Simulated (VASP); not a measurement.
Wanted: the native input for a VASP 6.6.1 run.

| Quantity | Value |
| --- | --- |
| Task | single point |
| Functional | PBE |
| Potentials or basis | VASP PAW PBE potentials, release 64 (Si, Ge_d) |
| Cutoff | 500 eV |
| k mesh | 7 × 7 × 7 |
| Occupations | gaussian, width 0.2 eV |
| Spin | no spin polarisation |
| Dipole correction | no |
| Further INCAR settings | ALGO = Normal; EDIFF = 1e-06; NBANDS = 23 |

The structure of SiGe2 lies in POSCAR:

```
SiGe2
1.0
    1.8359281098      1.0599735899      5.4444840595
   -1.8359281098      1.0599735899      5.4444840595
    0.0000000000     -2.1199471753      5.4444840604
Si Ge
1 2
Direct
    0.9999656970      0.9999656970      0.9999656970
    0.2451018723      0.2451018723      0.2451018723
    0.4209317507      0.4209317507      0.4209317507
```

The cell was generated, and may not be a known phase.

The input as run:

INCAR

```
SYSTEM = SiGe2
PREC = Accurate
ENCUT = 500
EDIFF = 1E-6
ISMEAR = 0
SIGMA = 0.2
LREAL = .False.
LASPH = .True.
NELM = 120
ALGO = Normal
ISIF = 2
LWAVE = .False.
LCHARG = .False.
GGA = PE
NBANDS = 23
GGA_COMPAT = .False.
```

KPOINTS

```
regular mesh
0
Gamma
  7 7 7
  0 0 0
```

Potentials or basis: VASP PAW PBE potentials, release 64 (Si, Ge_d).

Command:

```sh
$ cat potpaw_PBE.64/Si/POTCAR potpaw_PBE.64/Ge_d/POTCAR > POTCAR
$ mpirun -np 1 vasp_std > vasp.out
```

Results of the run:

```json
{
 "Pressure": "0.0 GPa",
 "Largest force": "0.021 eV/Å",
 "Band gap on the k mesh": "zero (bands 16 and 17 overlap by 2.99 eV)"
}
```

It took 100 s on 1 thread of Intel Xeon 8481C (shared host), peak memory 0.33 GiB.
